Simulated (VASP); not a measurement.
# Ni (P6_3/mmc) in VASP: further runs, part 2 of 2

VASP 6.6.1. Earlier steps stand in the parts before.

## Step 3: Relaxation of cell and atoms, BLYP

This run uses another cell than the first one, of 10.94 Å³/atom.

Input file INCAR:

```
  PREC = Accurate
  ENCUT = 600
  EDIFF = 1E-7
  ISMEAR = -1
  SIGMA = 0.1
  LREAL = F
  LASPH = T
  NELM = 60
  ALGO = Normal
  ISIF = 3
  LWAVE = F
  LCHARG = F
  GGA = B5
  ALDAX = 1.0
  AGGAX = 1.0
  AGGAC = 1.0
  ALDAC = 0.0
  IBRION = 2
  NSW = 80
  EDIFFG = -0.01
```

Input file KPOINTS:

```
regular mesh
0
Gamma
  14 14 4
```

Input file POSCAR:

```
Ni
1.0
    2.4917559660      0.0000000000      0.0000000000
   -1.2458779830      2.1579239666      0.0000000000
    0.0000000000      0.0000000000      8.1380749850
Ni
4
Direct
    0.0000000000      0.0000000000      0.0000000000
    0.0000000000      0.0000000000      0.5000000000
    0.3333333333      0.6666666667      0.2500000000
    0.6666666667      0.3333333333      0.7500000000
```

Potentials or basis: VASP PAW PBE potentials, release 64 (Ni).

Started as:

```sh
$ cat potpaw_PBE.64/Ni/POTCAR > POTCAR
$ mpirun -np 1 vasp_std > vasp.out
```

OUTCAR:

```text
PREC = Accurate
   ENCUT = 600
   EDIFF = 1E-7
   ISMEAR = -1
   LREAL = F
   LASPH = T
   NELM = 60
   ISIF = 3
   GGA = B5
   IBRION = 2
   NSW = 80
   EDIFFG = -0.01

 ion  position               nearest neighbor table
   1  0.000  0.000  0.000-   3 2.49   4 2.49   4 2.49   3 2.49   4 2.49   3 2.49
   2  0.000  0.000  0.500-   3 2.49   4 2.49   4 2.49   3 2.49   4 2.49   3 2.49
   3  0.333  0.667  0.250-   1 2.49   2 2.49   1 2.49   2 2.49   1 2.49   2 2.49
   4  0.667  0.333  0.750-   1 2.49   2 2.49   1 2.49   2 2.49   1 2.49   2 2.49

  LATTYP: Found a hexagonal cell.
 ALAT       =     2.4917559660
 C/A-ratio  =     3.2660000000

  Lattice vectors:

 A1 = (   2.4917559660,   0.0000000000,   0.0000000000)
 A2 = (  -1.2458779830,   2.1579239666,   0.0000000000)
 A3 = (   0.0000000000,   0.0000000000,   8.1380749850)

Analysis of symmetry for initial positions (statically):
=====================================================================
 Subroutine PRICEL returns:
 Original cell was already a primitive cell.

 Routine SETGRP: Setting up the symmetry group for a
 hexagonal supercell.

 Subroutine GETGRP returns: Found 24 space group operations
 (whereof 12 operations were pure point group operations)
 out of a pool of 24 trial point group operations.

The static configuration has the point symmetry D_3d.
 The point group associated with its full space group is D_6h.

Analysis of symmetry for dynamics (positions and initial velocities):
=====================================================================
 Subroutine PRICEL returns:
 Original cell was already a primitive cell.

 Routine SETGRP: Setting up the symmetry group for a
 hexagonal supercell.

 Subroutine GETGRP returns: Found 24 space group operations
 (whereof 12 operations were pure point group operations)
 out of a pool of 24 trial point group operations.

The dynamic configuration has the point symmetry D_3d.
 The point group associated with its full space group is D_6h.

[... 130 lines left out ...]
   IVDW    =     0    specifies the selected vdW correction
   LEPSILON=     F    determine dielectric tensor
   LRPA    =     F    only Hartree local field effects (RPA)
 conjugate gradient relaxation of ions
 non-spin polarized calculation
  energy-cutoff  :      600.00
  volume of cell :       43.76
 maximum number of plane-waves:      1495
 NGX is ok and might be reduce to    20
   NGX =  9   NGY =  9   NGZ = 33

--------------------------------------- Ionic step        1  -------------------------------------------

 number of electron      39.9999992 magnetization

 Free energy of the ion-electron system (eV)
  ---------------------------------------------------
  ext. energy  EPLUGINS =         0.00000000
  ---------------------------------------------------
  free energy    TOTEN  =       -18.33664794 eV

  energy without entropy =      -17.97875784  energy(sigma->0) =      -18.15770289

------------------------ aborting loop because EDIFF is reached ----------------------------------------

  FORCE on cell =-STRESS in cart. coord.  units (eV):
  Direction    XX          YY          ZZ          XY          YZ          ZX
  --------------------------------------------------------------------------------------
  -------------------------------------------------------------------------------------
  Total        2.1953534      2.1953534      2.4030070     -0.0000000      0.0000000     -0.0000000
  in kB       80.3806821     80.3806821     87.9837113     -0.0000000      0.0000000     -0.0000000
  external PRESSURE =      82.9150251 kB  Pullay stress =       0.0000000 kB
[... 215 lines left out ...]
--------------------------------------- Ionic step        7  -------------------------------------------

 number of electron      39.9999997 magnetization

 Free energy of the ion-electron system (eV)
  ---------------------------------------------------
  ext. energy  EPLUGINS =         0.00000000
  ---------------------------------------------------
  free energy    TOTEN  =       -18.38607030 eV

  energy without entropy =      -18.01693403  energy(sigma->0) =      -18.20150216

 E-fermi :   8.9921     XC(G=0): -12.3779

 val. band max:        8.9912372148   @ k =   0.3571   0.2143   0.5000
 cond. band min:       8.9950944649   @ k =   0.4286  -0.0000   0.5000
 fundamental gap:      0.0038572502
 Fermi energy:         8.9920638717

 k-point     1 :       0.0000    0.0000    0.0000
  band No.  band energies     occupation
      1       0.6160      2.00000
      2       2.7768      2.00000
      3       2.7768      2.00000
      4       4.8408      2.00000
      5       6.9062      2.00000
      6       6.9324      2.00000
[... 637 lines left out ...]
     23      14.3547      0.00000
     24      14.4891      0.00000

 [... further k-points ...]

------------------------ aborting loop because EDIFF is reached ----------------------------------------

  FORCE on cell =-STRESS in cart. coord.  units (eV):
  Direction    XX          YY          ZZ          XY          YZ          ZX
  --------------------------------------------------------------------------------------
  -------------------------------------------------------------------------------------
  Total        0.0276391      0.0276391      0.0218455     -0.0000000      0.0000000      0.0000000
  in kB        0.9687037      0.9687037      0.7656486     -0.0000000      0.0000000      0.0000000
  external PRESSURE =       0.9010187 kB  Pullay stress =       0.0000000 kB
[... 19 lines left out ...]
  FREE ENERGIE OF THE ION-ELECTRON SYSTEM (eV)
  ---------------------------------------------------
  free  energy   TOTEN  =       -18.3860702953 eV

  energy  without entropy=      -18.0169340258  energy(sigma->0) =      -18.20150216

 reached required accuracy - stopping structural energy minimisation
```

It took 4.8 min on 1 thread of Intel Xeon 6975P-C (Granite Rapids), shared host; peak memory 0.22 GiB.

Results:

```
Free energy                           : -18.3861 eV
Relaxed volume                        : 11.43 Å³/atom
Relaxed cell                          : a = 2.525 Å, b = 2.525 Å, c = 8.278 Å, α = 90.00°, β = 90.00°, γ = 120.00°
Space group after relaxing (to 0.1 Å) : P6_3/mmc (No. 194)
Energy gained by relaxing             : 12.4 meV/atom
Ionic steps                           : 7
Pressure after relaxing               : 0.1 GPa
```

Step by step:
```
step  energy change (eV)  largest force (eV/Å)  pressure (GPa)  volume (Å³)
   1              0.0000                0.0000            8.29        43.76
   2             -0.0188                0.0000           -5.57        47.44
   3             -0.0493                0.0000           -0.05        45.76
   4             -0.0493                0.0000            0.09        45.72
   5             -0.0494                0.0000            0.09        45.71
   6             -0.0494                0.0000            0.11        45.71
   7             -0.0494                0.0000            0.09        45.71
```

Final structure:
```yaml
crystal:
  lattice:
    - [2.52512, 0.00000, 0.00000]
    - [-1.26256, 2.18682, 0.00000]
    - [0.00000, 0.00000, 8.27843]
  atoms:
    - { symbol: Ni, position: [0.00000, 0.00000, 0.00000] }
    - { symbol: Ni, position: [0.00000, 0.00000, 0.50000] }
    - { symbol: Ni, position: [0.33333, 0.66667, 0.25000] }
    - { symbol: Ni, position: [0.66667, 0.33333, 0.75000] }
```

Levels at points of the mesh, in eV from the Fermi level:
```tsv
k point	band 18	band 19	band 20	band 21	band 22	band 23
(0.00, 0.00, 0.00)	-0.65	-0.65	-0.44	-0.44	-0.10	-0.10
(0.50, 0.00, 0.00)	0.07	0.07	0.09	0.67	1.68	2.60
(0.00, 0.00, 0.50)	-0.79	-0.79	-0.79	-0.24	-0.24	-0.24
(0.50, 0.00, 0.50)	-0.03	0.06	0.06	1.56	1.56	2.89
```

Caveat: the highest band is partly filled, so the run has too few bands; the PAW data sets were made with another functional, which shifts forces and pressure a little; the run has no spin polarisation. Spin polarisation is off, so any magnetic state and its effect on volume and gap are missing.
